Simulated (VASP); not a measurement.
# TaN (Amm2) in VASP: single point with r2SCAN

Aim: the single point of TaN with r2SCAN.

All numbers are computed with VASP 6.6.1; they aren't measurements. Logs are shortened: lines on timing, memory, paths and dates and some standing lists are left out, and cuts for length are marked.

## 1. The cell of the first run

It takes space group Amm2 (No. 38, orthorhombic). Conventional cell: a = 2.883 Å, b = 3.041 Å, c = 4.911 Å, α = 90.00°, β = 90.00°, γ = 90.00°. Within 2.9 Å of Ta (site symmetry mm2) lie 6 N at 2.18 to 2.25 Å and 6 Ta at 2.88 to 2.89 Å. Within 2.9 Å of N (site symmetry mm2) lie 6 Ta at 2.18 to 2.25 Å and 6 N at 2.88 to 2.89 Å.

## 2. Single point, r2SCAN (strain +0.0350 x Voigt [1, -1, 0, 0, 0, 0])

The input, POSCAR:

```
TaN
1.0
    3.0408288185      0.0000000000      0.0000000000
   -1.5204144092      2.4553282900      0.0000000000
    0.0000000000      0.0000000000      2.8830000000
Ta N
1 1
Direct
    0.3333333333      0.6666666667      0.5000000000
    0.0000000000      0.0000000000      0.0000000000
```

The input, INCAR.step1:

```
SYSTEM = TaN
PREC = Accurate
ENCUT = 520
ISMEAR = 0
SIGMA = 0.15
LREAL = .FALSE.
LASPH = .TRUE.
NELM = 60
NBANDS = 15
GGA = PE
ALGO = Normal
EDIFF = 1E-4
LWAVE = .TRUE.
LCHARG = .FALSE.
```

The input, INCAR.step2:

```
SYSTEM = TaN
PREC = Accurate
ENCUT = 520
EDIFF = 1E-7
ISMEAR = 0
SIGMA = 0.15
LREAL = .FALSE.
LASPH = .TRUE.
NELM = 60
ALGO = Normal
ISIF = 2
LWAVE = .FALSE.
LCHARG = .FALSE.
METAGGA = R2SCAN
LMIXTAU = .TRUE.
NBANDS = 15
ISTART = 1
```

The input, KPOINTS:

```
Automatic mesh
0
G
  18 18 16
  0 0 0
```

Potentials or basis: VASP PAW PBE potentials, release 64 (Ta_pv, N).

Command:

```sh
$ cat potpaw_PBE.64/Ta_pv/POTCAR potpaw_PBE.64/N/POTCAR > POTCAR
$ cp INCAR.step1 INCAR
$ mpirun -np 1 vasp_std > vasp.out
$ cp INCAR.step2 INCAR
$ mpirun -np 1 vasp_std > vasp.out
```

OUTCAR:

```text
SYSTEM = TaN
   PREC = Accurate
   ENCUT = 520
   EDIFF = 1E-7
   ISMEAR = 0
   LREAL = .FALSE.
   LASPH = .TRUE.
   NELM = 60
   ISIF = 2
   METAGGA = R2SCAN
   ISTART = 1

 ion  position               nearest neighbor table
   1  0.333  0.667  0.500-   2 2.18   2 2.18   2 2.25   2 2.25   2 2.25   2 2.25
   2  0.000  0.000  0.000-   1 2.18   1 2.18   1 2.25   1 2.25   1 2.25   1 2.25

  Warning from LATTYP: Monoclinic adjustment (A1->A3, A2->A1, A3->A2)!
  LATTYP: Found a base centered orthorhombic cell.
 ALAT       =     3.0408288185
 B/A-ratio  =     1.6149072747
 C/A-ratio  =     0.9480967763

  Lattice vectors:

 A1 = (   1.5204144092,  -2.4553282900,   0.0000000000)
 A2 = (   1.5204144093,   2.4553282900,   0.0000000000)
 A3 = (   0.0000000000,   0.0000000000,   2.8830000000)

Analysis of symmetry for initial positions (statically):
=====================================================================
 Subroutine PRICEL returns:
 Original cell was already a primitive cell.

 Routine SETGRP: Setting up the symmetry group for a
 base centered orthorhombic supercell.

 Subroutine GETGRP returns: Found  4 space group operations
 (whereof  4 operations were pure point group operations)
 out of a pool of  8 trial point group operations.

The static configuration has the point symmetry C_2v.

Analysis of symmetry for dynamics (positions and initial velocities):
=====================================================================
 Subroutine PRICEL returns:
 Original cell was already a primitive cell.

 Routine SETGRP: Setting up the symmetry group for a
 base centered orthorhombic supercell.

 Subroutine GETGRP returns: Found  4 space group operations
 (whereof  4 operations were pure point group operations)
 out of a pool of  8 trial point group operations.

The dynamic configuration has the point symmetry C_2v.

 Subroutine INISYM returns: Found  4 space group operations
 (whereof  4 operations are pure point group operations),
 and found     1 'primitive' translations

----------------------------------------------------------------------------------------

                                     Primitive cell

  volume of cell :      21.5251

  direct lattice vectors                    reciprocal lattice vectors
     3.040828819  0.000000000  0.000000000     0.328857709  0.203638757  0.000000000
    -1.520414409  2.455328290  0.000000000     0.000000000  0.407277513  0.000000000
     0.000000000  0.000000000  2.883000000     0.000000000  0.000000000  0.346860909

  length of vectors
     3.040828819  2.887957234  2.883000000     0.386802451  0.407277513  0.346860909

  position of ions in fractional coordinates (direct lattice)
     0.333333333  0.666666667  0.500000000
     0.000000000  0.000000000  0.000000000

  ion indices of the primitive-cell ions
   primitive index   ion index
                 1           1
                 2           2

----------------------------------------------------------------------------------------

 KPOINTS: Automatic mesh

Automatic generation of k-mesh.
 Grid dimensions read from file:
 generate k-points for:   18   18   16

 Generating k-lattice:

  Cartesian coordinates                     Fractional coordinates (reciprocal lattice)
     0.018269873  0.011313264  0.000000000     0.055555556 -0.000000000  0.000000000
     0.000000000  0.022626529  0.000000000     0.000000000  0.055555556  0.000000000
     0.000000000  0.000000000  0.021678807     0.000000000  0.000000000  0.062500000

  Length of vectors
     0.021489025  0.022626529  0.021678807

  Shift w.r.t. Gamma in fractional coordinates (k-lattice)
     0.000000000  0.000000000  0.000000000

 Subroutine IBZKPT returns following result:
 ===========================================

 Found    819 irreducible k-points:

 Following reciprocal coordinates:
            Coordinates               Weight
  0.000000  0.000000  0.000000      1.000000
  0.055556 -0.000000  0.000000      4.000000
  0.111111 -0.000000  0.000000      4.000000
  0.166667  0.000000  0.000000      4.000000
  0.222222  0.000000  0.000000      4.000000
  0.277778  0.000000  0.000000      4.000000
[... 16 lines left out ...]
 -0.333333  0.055556  0.000000      4.000000
 -0.277778  0.055556  0.000000      4.000000
 [... further k-points ...]
   k-points           NKPTS =    819   k-points in BZ     NKDIM =    819   number of bands    NBANDS=     15
   number of dos      NEDOS =    301   number of ions     NIONS =      2
   total plane-waves  NPLWV =  13824
   dimension x,y,z NGX =    24 NGY =   24 NGZ =   24
   dimension x,y,z NGXF=    48 NGYF=   48 NGZF=   48
   ions per type =               1   1
   NGX,Y,Z   is equivalent  to a cutoff of  13.12, 13.82, 13.84 a.u.
   NGXF,Y,Z  is equivalent  to a cutoff of  26.24, 27.63, 27.68 a.u.
 SYSTEM =  TaN
   PREC   = accura    normal or accurate (medium, high low for compatibility)
   ISTART =      1    job   : 0-new  1-cont  2-samecut
   ICHARG =      0    charge: 1-file 2-atom 10-const
   ISPIN  =      1    spin polarized calculation?
   LNONCOLLINEAR =      F non collinear calculations
   LSORBIT =      F    spin-orbit coupling
   LASPH  =      T    aspherical Exc in radial PAW
   ENCUT  =  520.0 eV  38.22 Ry    6.18 a.u.   5.65  5.37  5.36*2*pi/ulx,y,z
   NELM   =     60;   NELMIN=  2; NELMDL=  0     # of ELM steps
   EDIFF  = 0.1E-06   stopping-criterion for ELM
   LREAL  =      F    real-space projection
   EDIFFG = 0.1E-05   stopping-criterion for IOM
   NSW    =      0    number of steps for IOM
   IBRION =     -1    ionic relax: 0-MD 1-quasi-New 2-CG
   NFREE  =      0    steps in history (QN), initial steepest desc. (CG)
   ISIF   =      2    stress and relaxation
   ISYM   =      2    0-nonsym 1-usesym 2-fastsym
   POTIM  = 0.5000    time-step for ionic-motion
   TEBEG  =    0.0;   TEEND  =   0.0 temperature during run
   PSTRESS=    0.0 pullay stress
   NELECT =      16.0000    total number of electrons
   NUPDOWN=      -1.0000    fix difference up-down
   EMIN   =  10.00;   EMAX   =-10.00  energy-range for DOS
   EFERMI =   0.00;   METHOD = LEGACY
   ISMEAR =     0;   SIGMA  =   0.15  broadening in eV -4-tet -1-fermi 0-gaus
   EFERMI_NEDOS =   21; number of points for ismear=-14 and -15
   IALGO  =     38    algorithm
   IMIX   =      4    mixing-type and parameters
     AMIX     =   0.40;   BMIX     =  1.00
     AMIX_MAG =   1.60;   BMIX_MAG =  1.00
  volume/ion in A,a.u.               =      10.76        72.63
  Fermi-wavevector in a.u.,A,eV,Ry     =   1.482971  2.802410 29.921988  2.199204
  Thomas-Fermi vector in A             =   2.596691
   LORBIT       =      0    0 simple, 1 ext, 2 COOP (PROOUT), +10 PAW based schemes
   METAGGA = R2SCAN    functional components
   LHFCALC =     F    Hartree Fock is set to
   AEXX    =    0.0000 exact exchange contribution
   IVDW    =     0    specifies the selected vdW correction
   LEPSILON=     F    determine dielectric tensor
   LRPA    =     F    only Hartree local field effects (RPA)
 non-spin polarized calculation
 Gauss-broadening in eV      SIGMA  =   0.15
  energy-cutoff  :      520.00
  volume of cell :       21.53
 maximum number of plane-waves:       596
   NGX = 11   NGY = 11   NGZ = 11

 number of electron      15.9999999 magnetization

 Free energy of the ion-electron system (eV)
  ---------------------------------------------------
  ext. energy  EPLUGINS =         0.00000000
  ---------------------------------------------------
  free energy    TOTEN  =       -60.31798228 eV

  energy without entropy =      -60.31745996  energy(sigma->0) =      -60.31772112

 E-fermi :   8.1428     XC(G=0): -14.3530

 val. band max:        8.1404897836   @ k =   0.0000   0.0556   0.3125
 cond. band min:       8.1878859512   @ k =   0.0000   0.5000   0.5000
 fundamental gap:      0.0473961675
 Fermi energy:         8.1428019787

 k-point     1 :       0.0000    0.0000    0.0000
  band No.  band energies     occupation
      1     -27.9059      2.00000
      2     -27.7011      2.00000
      3     -27.5659      2.00000
      4     -10.5810      2.00000
      5       2.9717      2.00000
      6       3.5425      2.00000
      7       4.1426      2.00000
      8       5.0569      2.00000
      9      10.7126      0.00000
     10      11.5237      0.00000
     11      12.3481      0.00000
     12      12.4947      0.00000
     13      12.6356      0.00000
     14      18.8661      0.00000
     15      22.3387      0.00000

 k-point     2 :       0.0556   -0.0000    0.0000
  band No.  band energies     occupation
      1     -27.9017      2.00000
      2     -27.7258      2.00000
      3     -27.5816      2.00000
      4     -10.5183      2.00000
      5       2.8605      2.00000
      6       3.5651      2.00000
      7       4.1795      2.00000
      8       4.9641      2.00000
      9      10.9123      0.00000
     10      11.4749      0.00000
     11      12.3719      0.00000
     12      12.4577      0.00000
     13      12.6703      0.00000
     14      18.8661      0.00000
     15      22.3046      0.00000

 k-point     3 :       0.1111   -0.0000    0.0000
  band No.  band energies     occupation
      1     -27.8898      2.00000
      2     -27.8078      2.00000
      3     -27.6150      2.00000
      4     -10.3372      2.00000
      5       2.4950      2.00000
      6       3.6619      2.00000
      7       4.3422      2.00000
      8       4.7102      2.00000
      9      11.0519      0.00000
     10      11.6954      0.00000
     11      12.3520      0.00000
     12      12.4202      0.00000
     13      12.8395      0.00000
     14      18.8661      0.00000
     15      22.2288      0.00000
[... 343 lines left out ...]
 k-point    23 :      -0.3333    0.0556    0.0000
  band No.  band energies     occupation
      1     -28.3599      2.00000
      2     -27.8132      2.00000
      3     -27.7628      2.00000
      4      -9.1284      2.00000
      5       0.5445      2.00000
      6       3.4000      2.00000
      7       4.1490      2.00000
      8       5.3972      2.00000
      9      10.5165      0.00000
     10      11.6168      0.00000
     11      12.8103      0.00000
     12      14.0292      0.00000
     13      14.7491      0.00000
     14      18.8655      0.00000
     15      22.4981      0.00000

 k-point    24 :      -0.2778    0.0556    0.0000
  band No.  band energies     occupation
      1     -28.1901      2.00000
      2     -27.8370      2.00000
      3     -27.7239      2.00000
      4      -9.5050      2.00000
      5       1.0517      2.00000
      6       3.7520      2.00000
      7       4.0612      2.00000
      8       5.1869      2.00000
      9      10.3267      0.00000
     10      11.7959      0.00000
     11      12.6347      0.00000
     12      13.8079      0.00000
     13      13.9697      0.00000
     14      18.8659      0.00000
     15      22.3198      0.00000

 [... further k-points ...]

------------------------ aborting loop because EDIFF is reached ----------------------------------------

  FORCE on cell =-STRESS in cart. coord.  units (eV):
  Direction    XX          YY          ZZ          XY          YZ          ZX
  --------------------------------------------------------------------------------------
  -------------------------------------------------------------------------------------
  Total       -1.8433888      2.5969033      0.3472152      0.0000000      0.0000000      0.0000000
  in kB     -137.2086018    193.2948031     25.8442019      0.0000000      0.0000000      0.0000000
  external PRESSURE =      27.3101344 kB  Pullay stress =       0.0000000 kB

 VOLUME and BASIS-vectors are now :
 -----------------------------------------------------------------------------
  energy-cutoff  :      520.00
  volume of cell :       21.53
      direct lattice vectors                 reciprocal lattice vectors
     3.040828819  0.000000000  0.000000000     0.328857709  0.203638757  0.000000000
    -1.520414409  2.455328290  0.000000000     0.000000000  0.407277513  0.000000000
     0.000000000  0.000000000  2.883000000     0.000000000  0.000000000  0.346860909

 POSITION                                       TOTAL-FORCE (eV/Angst)
 -----------------------------------------------------------------------------------
     -0.00000      1.63689      1.44150         0.000000      0.148837      0.000000
      0.00000      0.00000      0.00000        -0.000000     -0.148837      0.000000
 -----------------------------------------------------------------------------------
    total drift:                               -0.000001     -0.000013      0.000000

  FREE ENERGIE OF THE ION-ELECTRON SYSTEM (eV)
  ---------------------------------------------------
  free  energy   TOTEN  =       -60.3179822825 eV

  energy  without entropy=      -60.3174599577  energy(sigma->0) =      -60.31772112
```

It took 24 min on 1 thread of AMD EPYC 7R43 (Zen 3), shared host; peak memory 0.34 GiB.

Results:

```yaml
Free_energy: -60.3180 eV
Pressure: 2.7 GPa
Largest_force: 0.149 eV/Å
Band_gap_on_the_k_mesh: zero (bands 8 and 9 overlap by 0.30 eV)
```

Forces on the atoms (eV/Å):
```
Ta   0.000  0.149  0.000
N    0.000 -0.149  0.000
```

Caveat: the cell differs from its parent crystal (strain +0.0350 x Voigt [1, -1, 0, 0, 0, 0]); the stress differs along the axes, from -14 to 19 GPa; the PAW data sets were made with another functional, which shifts forces and pressure a little; spin-orbit coupling is left out, which moves the levels of the heavy elements.

The gap in the log of VASP goes by the Fermi energy; the results here count the filled bands.